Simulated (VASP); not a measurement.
# CdF2 (Fm-3m) in VASP: a series of runs, part 2 of 2

VASP 6.6.1. Earlier steps stand in the parts before.

## (3) Relaxation of cell and atoms, PBE+D3(BJ)

This run uses another cell than the first one, of 13.12 Å³/atom.

INCAR reads:

```
ALGO     = Normal         # electronic algorithm
EDIFF    = 1E-7           # SCF threshold, eV
EDIFFG   = -0.002         # ionic threshold
ENCUT    = 600            # plane-wave cutoff, eV
GGA      = PE             # functional
GGA_COMPAT= False        
IBRION   = 2              # ionic algorithm
ISIF     = 3              # what is computed and relaxed
ISMEAR   = 0              # smearing method
IVDW     = 12             # dispersion correction
LASPH    = True           # aspherical terms in the spheres
LCHARG   = False          # write CHGCAR
LREAL    = False          # projectors in reciprocal space
LWAVE    = False          # write WAVECAR
NELM     = 120            # most SCF steps
NELMIN   = 4            
NSW      = 100            # ionic steps
PREC     = Accurate       # precision mode
SIGMA    = 0.02           # smearing width, eV
```

KPOINTS reads:

```
k-points
0
Gamma
  8 8 8
```

POSCAR reads:

```
CdF2
1.0
    0.0000000000      2.7000000000      2.7000000000
    2.7000000000      0.0000000000      2.7000000000
    2.7000000000      2.7000000000      0.0000000000
Cd F
1 2
Direct
    0.0000000000      0.0000000000      0.0000000000
    0.2500000000      0.2500000000      0.2500000000
    0.7500000000      0.7500000000      0.7500000000
```

Potentials or basis: VASP PAW PBE potentials, release 64 (Cd, F).

Run with:

```
cat potpaw_PBE.64/Cd/POTCAR potpaw_PBE.64/F/POTCAR > POTCAR
mpirun -np 1 vasp_std > vasp.out
```

OUTCAR:

```text
EDIFF = 1E-7
   EDIFFG = -0.002
   ENCUT = 600
   GGA = PE
   IBRION = 2
   ISIF = 3
   ISMEAR = 0
   IVDW = 12
   LASPH = True
   LREAL = False
   NELM = 120
   NELMIN = 4
   NSW = 100
   PREC = Accurate
 IVDW          = 12

 ion  position               nearest neighbor table
   1  0.000  0.000  0.000-   2 2.34   3 2.34   3 2.34   3 2.34   3 2.34   2 2.34   2 2.34   2 2.34

   2  0.250  0.250  0.250-   1 2.34   1 2.34   1 2.34   1 2.34
   3  0.750  0.750  0.750-   1 2.34   1 2.34   1 2.34   1 2.34

  LATTYP: Found a face centered cubic cell.
 ALAT       =     5.4000000000

  Lattice vectors:

 A1 = (   0.0000000000,   2.7000000000,   2.7000000000)
 A2 = (   2.7000000000,   0.0000000000,   2.7000000000)
 A3 = (   2.7000000000,   2.7000000000,   0.0000000000)

Analysis of symmetry for initial positions (statically):
=====================================================================
[... 181 lines left out ...]

 E8    (eV) :    -0.1886
[... 73 lines left out ...]
--------------------------------------- Ionic step        3  -------------------------------------------

 number of electron      25.9999985 magnetization

 Free energy of the ion-electron system (eV)
  ---------------------------------------------------
  ext. energy  EPLUGINS =         0.00000000
  ---------------------------------------------------
  free energy    TOTEN  =       -10.89888870 eV

  energy without entropy =      -10.89888870  energy(sigma->0) =      -10.89888870

 E-fermi :  -1.4237     XC(G=0): -10.2161

 val. band max:       -1.5793961386   @ k =  -0.2500   0.5000   0.2500
 cond. band min:       1.3614843631   @ k =   0.0000   0.0000   0.0000
 fundamental gap:      2.9408805016
 Fermi energy:        -1.4236969721

 k-point     1 :       0.0000    0.0000    0.0000
  band No.  band energies     occupation
      1     -22.1905      2.00000
      2     -21.1827      2.00000
      3      -7.0942      2.00000
      4      -7.0942      2.00000
      5      -7.0942      2.00000
      6      -6.0386      2.00000
[... 457 lines left out ...]
      4      -6.5891      2.00000
      5      -6.0718      2.00000
      6      -6.0595      2.00000
[... 9 lines left out ...]
     16      11.0812      0.00000
     17      12.0896      0.00000

 [... further k-points ...]

------------------------ aborting loop because EDIFF is reached ----------------------------------------

 Edisp (eV)   -0.48417

 E8    (eV) :    -0.1832
[... 26 lines left out ...]
  FREE ENERGIE OF THE ION-ELECTRON SYSTEM (eV)
  ---------------------------------------------------
  free  energy   TOTEN  =       -11.3830587526 eV

  energy  without entropy=      -11.3830587526  energy(sigma->0) =      -11.38305875

 reached required accuracy - stopping structural energy minimisation
```

It took 47 s on 1 thread of Intel Xeon 8481C, shared host; peak memory 0.21 GiB.

Results:

* Free energy: -11.3831 eV
* Relaxed volume: 13.52 Å³/atom
* Relaxed cell: a = 3.856 Å, b = 3.856 Å, c = 3.856 Å, α = 60.00°, β = 60.00°, γ = 60.00°
* Space group after relaxing (to 0.1 Å): Fm-3m (No. 225)
* Energy gained by relaxing: 3.8 meV/atom
* Ionic steps: 3
* Pressure after relaxing: 0.0 GPa
* Band gap on the k mesh: 2.94 eV (least direct gap 3.48 eV)
* Dispersion energy per atom: -0.161 eV

Step by step:
| step | energy change (eV) | largest force (eV/Å) | pressure (GPa) | volume (Å³) |
| --- | --- | --- | --- | --- |
| 1 | 0.0000 | 0.0000 | 3.14 | 39.37 |
| 2 | -0.0106 | 0.0000 | -0.72 | 40.85 |
| 3 | -0.0113 | 0.0000 | 0.00 | 40.55 |

Final structure:
```
Cd F
1.0
     0.00000    2.72675    2.72675
     2.72675    0.00000    2.72675
     2.72675    2.72675    0.00000
Cd F
1 2
Cartesian
  0.0000 0.0000 0.0000
  1.3634 1.3634 1.3634
  4.0901 4.0901 4.0901
```

A k mesh can miss the band edges.

## (4) Single point, PBE+D3(BJ)

This run uses another cell than the first one, of 13.12 Å³/atom.

INCAR reads:

```
ALGO = Normal
EDIFF = 1E-6
ENCUT = 600
GGA = PE
GGA_COMPAT = F
ISIF = 2
ISMEAR = 0
IVDW = 12
LASPH = T
LCHARG = F
LREAL = F
LWAVE = F
NBANDS = 20
NELM = 120
PREC = Accurate
SIGMA = 0.1
```

KPOINTS reads:

```
k-points
0
Gamma
  6 6 6
```

POSCAR is that of step 3.

Run with:

```
cat potpaw_PBE.64/Cd/POTCAR potpaw_PBE.64/F/POTCAR > POTCAR
mpirun -np 1 vasp_std > vasp.out
```

Wall time 11 s (1 thread of Intel Xeon 8481C, shared host); peak memory 0.19 GiB.

It converged, with:

* Free energy: -11.3719 eV
* Pressure: 3.2 GPa
* Band gap on the k mesh: 3.07 eV (least direct gap 3.55 eV)
* Dispersion energy per atom: -0.166 eV

Levels at points of the mesh, in eV from the valence-band top:
```csv
k point,band 11,band 12,band 13,band 14,band 15,band 16
"(0.00, 0.00, 0.00)",-0.49,-0.49,-0.49,3.07,12.69,12.69
"(0.50, 0.00, 0.00)",-1.79,-0.38,-0.38,7.14,9.16,14.46
"(0.50, 0.50, 0.00)",-0.46,-0.07,-0.07,7.97,9.64,11.93
```

Caveat: the cell stands under pressure. A k mesh can miss the band edges.

## (5) Overview

| task | cell | k mesh | smearing | gap on the mesh (eV) | pressure (GPa) |
| --- | --- | --- | --- | --- | --- |
| single point | a = 3.850 Å, angles 60.0°, 3 atoms | 8 × 8 × 8 | gaussian 0.02 eV | 2.96 | 0.4 |
| relaxation of cell and atoms | relaxed from a = 3.818 Å, angles 60.0°, 3 atoms | 8 × 8 × 8 | gaussian 0.02 eV | 2.94 | 0.0 |
| single point | a = 3.818 Å, angles 60.0°, 3 atoms | 6 × 6 × 6 | gaussian 0.1 eV | 3.07 | 3.2 |

Alike in all rows: level PBE+D3(BJ); potentials or basis VASP PAW PBE potentials, release 64 (Cd, F); no spin polarisation; cutoff (eV) 600.

Caveats: the cell stands under pressure (at least some runs).

Total energies depend on the potentials used, so only differences within one code and one set of settings carry meaning.
